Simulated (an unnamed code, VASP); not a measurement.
# LiSn2: VASP beside the unnamed code

```
CELL_PARAMETERS angstrom
4.94044 0.00000 0.00000
0.00000 9.48966 0.00000
0.00000 0.00000 3.16903
ATOMIC_POSITIONS crystal
Li 0.00000 0.00000 0.50000
Li 0.50000 0.50000 0.50000
Sn 0.93839 0.66092 0.00000
Sn 0.56161 0.16092 0.00000
Sn 0.43839 0.83908 0.00000
Sn 0.06161 0.33908 0.00000
```

Change from the starting cell: the structure that the rattled cell fell into.

Alike in both runs: task relaxation of cell and atoms; functional PBE; k mesh 4 × 2 × 6; occupations gaussian, width 0.1 eV; no spin polarisation.

|  | VASP | unnamed code |
| --- | --- | --- |
| version | VASP 6.6.1 | unnamed code |
| potentials or method | VASP PAW PBE potentials, release 64 (Li_sv, Sn_d) | scalar-relativistic, plane waves, PAW |
| plane-wave cutoff (eV) | 600 | 420 |
| valence electrons in the cell | 62 | 62 |

The unnamed code gave:

```
gap on the k mesh at the Fermi level, each at its own relaxed structure (eV)  : none
relaxed volume (Å³/atom)                                                      : 24.56
relaxed length of the cell vector where the two differ most in proportion (Å) : 4.772
```

Which values does VASP return?

gap on the k mesh at the Fermi level, each at its own relaxed structure (eV): none; relaxed volume (Å³/atom): 24.61; relaxed length of the cell vector where the two differ most in proportion (Å): 4.862.

A gap of «none» marks a metal or a gap that the smearing closes.

Noted on VASP's run: the cutoff is under 1.25 times that of the potentials, so the pressure is a little rough.

Cost of the runs:

- unnamed code: 61 s of wall time on 1 thread of an Arm Neoverse V2, started by `dft run input.yaml --threads 1 --pin off --max-ram 2048MiB --backend cpu --events-out ev --progress --plain --runs-dir out`.

Each run was timed once on a shared host, so it is rough. The unnamed code's time covers its whole relaxation, of 8 steps. The unnamed code was a development build. These times show the scale of the cost.
